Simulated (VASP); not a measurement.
Crystal: Ta2AlC2N.

```
Ta Al C N
1.0
    -1.94234    1.94234    5.17904
     1.94234   -1.94234    5.17904
     1.94234    1.94234   -5.17904
Ta Al C N
2 1 2 1
Direct
  0.64575 0.64575 0.00000
  0.35425 0.35425 0.00000
  0.00000 0.00000 0.00000
  0.25000 0.75000 0.50000
  0.75000 0.25000 0.50000
  0.50000 0.50000 0.00000
```

The cell was generated, and may not be a known phase.

```yaml
Program: VASP 6.6.1
Task: relaxation of cell and atoms
Functional: PBE
Potentials_or_basis: VASP PAW PBE potentials, release 64 (Ta_sv_GW, Al, C, N)
Cutoff: 700 eV
k_mesh: 6 × 6 × 6
Occupations: gaussian, width 0.1 eV
Spin: no spin polarisation
```

At the start: pressure 64.6 GPa; volume 13.03 Å³/atom.

**Question.** Where does the relaxation end?

**Answer.** Over 18 steps the energy falls by 962.3 meV/atom and the volume is 17.33 Å³/atom (+33.0 %); space group I4/mmm (No. 139, to 0.1 Å) before and after.

The path:
```tsv
step	energy change (eV)	largest force (eV/Å)	pressure (GPa)	volume (Å³)
1	0.0000	33.6126	64.55	78.16
2	-2.1279	2.7608	-22.17	141.27
3	-4.0706	0.3004	-12.35	132.22
4	-4.2871	1.0360	-7.70	128.85
5	-4.2804	1.7982	-4.92	127.01
6	-4.2383	2.2074	-3.32	125.98
7	-5.0826	1.4297	-5.16	118.06
8	-5.6681	0.6707	-4.05	106.29
9	-5.6722	0.0176	-4.76	108.51
10	-5.6807	0.2569	-4.50	107.61
11	-5.4905	1.0922	11.79	96.20
12	-5.7386	0.1343	0.06	103.77
13	-5.7387	0.1442	0.16	103.68
14	-5.7531	0.2555	0.17	103.92
15	-5.7640	0.4098	0.18	104.34
16	-5.7703	0.1208	-0.74	104.67
17	-5.7705	0.0743	-0.89	104.72
18	-5.7738	0.0333	-0.22	103.97
```

Final structure:
```yaml
crystal:
  lattice:
    - [-1.93873, 1.93873, 6.91519]
    - [1.93873, -1.93873, 6.91519]
    - [1.93873, 1.93873, -6.91519]
  atoms:
    - { symbol: Ta, position: [0.79861, 0.79861, 0.00000] }
    - { symbol: Ta, position: [0.20139, 0.20139, 0.00000] }
    - { symbol: Al, position: [0.00000, 0.00000, 0.00000] }
    - { symbol: C, position: [0.25000, 0.75000, 0.50000] }
    - { symbol: C, position: [0.75000, 0.25000, 0.50000] }
    - { symbol: N, position: [0.50000, 0.50000, 0.00000] }
```

Caveat: the volume moved by over 15 % at a fixed basis, so the end points are rough.

Cost: the PBE cell relaxation behind this (6 atoms in its input) took 71 min of wall time on one MPI rank of Intel Xeon Platinum 8375C (Ice Lake). Launch command: `mpirun -np 1 vasp_std > vasp.out`. The host was shared with other jobs.
